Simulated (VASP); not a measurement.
Write the native input for VASP 6.6.1 that does the following.

| Property | Result |
| --- | --- |
| Task | relaxation of cell and atoms |
| Functional | PBE |
| Potentials or basis | VASP PAW PBE potentials, release 64 (Na_pv, Zr_sv, S) |
| Cutoff | 600 eV |
| k mesh | 6 × 6 × 6 |
| Occupations | gaussian, width 0.1 eV |
| Spin | no spin polarisation |
| Dipole correction | no |
| Further INCAR settings | ALGO = Normal; EDIFF = 1e-06; IBRION = 2; EDIFFG = -0.04; NSW = 90; ISIF = 3 |

The structure of Na2ZrS2 lies in POSCAR:

```
Na2ZrS2
1.0
   -2.1473034400      2.1473034400      6.1704122400
    2.1473034400     -2.1473034400      6.1704122400
    2.1473034400      2.1473034400     -6.1704122400
Na Zr S
2 1 2
Direct
    0.3190000100      0.3190000100      0.0000000000
    0.6809999900      0.6809999900      0.0000000000
    0.0000000000      0.0000000000      0.0000000000
    0.7500000000      0.2500000000      0.5000000000
    0.2500000000      0.7500000000      0.5000000000
```

The cell was generated, and may not be a known phase.

The input as run:

INCAR

```
SYSTEM = Na2ZrS2
PREC = Accurate
ENCUT = 600
EDIFF = 1E-6
ISMEAR = 0
SIGMA = 0.1
LREAL = .False.
LASPH = .True.
NELM = 100
ALGO = Normal
ISIF = 3
LWAVE = .False.
LCHARG = .False.
GGA = PE
IBRION = 2
NSW = 90
EDIFFG = -0.04
```

KPOINTS

```
Automatic mesh
0
Gamma
  6 6 6
  0 0 0
```

Potentials or basis: VASP PAW PBE potentials, release 64 (Na_pv, Zr_sv, S).

The run is started by

```sh
$ cat potpaw_PBE.64/Na_pv/POTCAR potpaw_PBE.64/Zr_sv/POTCAR potpaw_PBE.64/S/POTCAR > POTCAR
$ mpirun -np 1 vasp_std > vasp.out
```

Results of the run:

```
Relaxed volume                        : 19.40 Å³/atom
Relaxed cell                          : a = 5.342 Å, b = 5.342 Å, c = 5.342 Å, α = 125.70°, β = 125.70°, γ = 80.38°
Space group after relaxing (to 0.1 Å) : I4/mmm (No. 139)
Pressure after relaxing               : 0.0 GPa
Largest force after relaxing          : 0.013 eV/Å
Band gap on the k mesh                : zero (bands 19 and 20 overlap by 0.10 eV)
```

Caveat: a cell axis changed by over 15 % at a fixed basis, so the end point is rough.

It took 28 min on 1 thread of AMD EPYC 9R45 96-Core Processor (Zen 5), on a shared host, peak memory 0.5 GiB.
